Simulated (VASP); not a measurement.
A run of VASP 6.6.1:

File INCAR:

```
PREC = Accurate ; ENCUT = 600
EDIFF = 1E-7 ; ISMEAR = 0
SIGMA = 0.02 ; LREAL = False
LASPH = True ; NELM = 80
ALGO = Normal ; ISIF = 4
LWAVE = False ; LCHARG = False
GGA = PS ; IBRION = 2
NSW = 50 ; EDIFFG = -0.01
```

KPOINTS

```
regular mesh
0
Gamma
  6 6 4
```

The input POSCAR:

```
CaHI
1.0
    4.0177248357      0.0000000000      0.0000000000
    0.0000000000      4.0177248357      0.0000000000
    0.0000000000      0.0000000000      9.0869168768
Ca H I
2 2 2
Direct
    0.0000000000      0.5000000000      0.1327791002
    0.5000000000      0.0000000000      0.8672208998
    0.0000000000      0.0000000000      0.0000000000
    0.5000000000      0.5000000000      0.0000000000
    0.0000000000      0.5000000000      0.6942420918
    0.5000000000      0.0000000000      0.3057579082
```

Potentials or basis: VASP PAW PBE potentials, release 64 (Ca_sv, H, I).

The run is started by

```bash
$ cat potpaw_PBE.64/Ca_sv/POTCAR potpaw_PBE.64/H/POTCAR potpaw_PBE.64/I/POTCAR > POTCAR
$ mpirun -np 1 vasp_std > vasp.out
```

Hardware: 1 thread of Intel(R) Xeon(R) 6975P-C (Granite Rapids), on a shared host.

**Question.** How long does it take, and how much memory?

**Answer.** It took 4 min on 1 thread of Intel(R) Xeon(R) 6975P-C (Granite Rapids), on a shared host, peak memory 0.36 GiB. Counts: scf iterations 65, k points 30, ion steps 7.
